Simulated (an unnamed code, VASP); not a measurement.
Mg2Br3: VASP beside the unnamed code

```
Mg Br
1.0
     4.13671    0.00000    0.00000
    -2.06835    3.58249    0.00000
     0.00000    0.00000   10.19998
Mg Br
2 3
Direct
  0.33333 0.66667 0.17468
  0.66667 0.33333 0.82532
  0.00000 0.00000 0.00000
  0.33333 0.66667 0.69276
  0.66667 0.33333 0.30724
```

Alike in both runs: functional PBE; k mesh 6 × 6 × 4; occupations gaussian, width 0.1 eV; no spin polarisation.

The unnamed code relaxed the structure, and its values are those at the end. VASP's run is a single point on that final structure, the one shown.

|  | VASP | unnamed code |
| --- | --- | --- |
| version | VASP 6.6.1 | unnamed code |
| potentials or method | VASP PAW PBE potentials, release 64 (Mg, Br) | scalar-relativistic, plane waves, PAW |
| plane-wave cutoff (eV) | 520 | 420 |
| valence electrons in the cell | 25 | 41 |

The unnamed code gave:

| Item | Value |
| --- | --- |
| gap on the k mesh at the Fermi level (eV) | none |
| pressure (GPa) | 0.0 |
| rms of the force components (eV/Å) | 0.004 |

Which values does VASP return?

gap on the k mesh at the Fermi level (eV): none; pressure (GPa): -0.1; rms of the force components (eV/Å): 0.007.

A gap of «none» marks a metal or a gap that the smearing closes. The functional is the same, so the differences come from potentials, cutoffs and numerics. VASP's potentials hold 25 valence electrons a cell and the unnamed code's 41, so a difference there can come from the potentials and not from the codes.

Cost of the runs:

- unnamed code: 48 s of wall time on 1 thread of an Intel Xeon Platinum 8581C (Emerald Rapids), started by `dft run input.yaml --threads 1 --pin off --max-ram 2560MiB --backend cpu --events-out ev --progress --plain --runs-dir out`.

Each time is that of a single run on a host shared with other jobs, which can slow it. The unnamed code's time covers its whole relaxation, of 17 steps. The unnamed code was a development build.
